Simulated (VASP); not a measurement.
Wanted: the native input for a VASP 6.6.1 run.

```yaml
Task: single point
Functional: LDA
Potentials_or_basis: VASP PAW LDA potentials, release 64 (B, As)
Cutoff: 520 eV
k_mesh: 9 × 9 × 4
Occupations: gaussian, width 0.05 eV
Spin: no spin polarisation
Dipole_correction: no
Further_INCAR_settings: ALGO = Normal; EDIFF = 1e-06; NBANDS = 21
```

The structure of BAs lies in POSCAR:

```
BAs
1.0
    2.3885000000     -2.3885000000      0.0000000000
    2.3885000000      0.0000000000     -2.3885000000
    4.7770000000      4.7770000000      4.7770000000
B As
3 3
Direct
    0.6666666667      0.6666666667      0.3333333333
    0.0000000000      0.0000000000      0.0000000000
    0.3333333333      0.3333333333      0.6666666667
    0.6666666667      0.6666666667      0.0833333333
    1.0000000000      1.0000000000      0.7500000000
    0.3333333333      0.3333333333      0.4166666667
```

One way to write it, as run:

INCAR

```
  PREC = Accurate
  ENCUT = 520
  EDIFF = 1E-6
  ISMEAR = 0
  SIGMA = 0.05
  LREAL = F
  LASPH = T
  NELM = 80
  ALGO = Normal
  ISIF = 2
  LWAVE = F
  LCHARG = F
  NBANDS = 21
```

KPOINTS

```
Automatic mesh
0
Gamma
  9 9 4
```

Potentials or basis: VASP PAW LDA potentials, release 64 (B, As).

Run with:

```bash
$ cat potpaw_LDA.64/B/POTCAR potpaw_LDA.64/As/POTCAR > POTCAR
$ mpirun -np 1 vasp_std > vasp.out
```

It gave:

The pressure is -3.1 GPa. The band gap on the k mesh is 1.23 eV.

It took 29 s on 1 thread of Intel(R) Xeon(R) 6975P-C (Granite Rapids), on a shared host, peak memory 0.21 GiB.
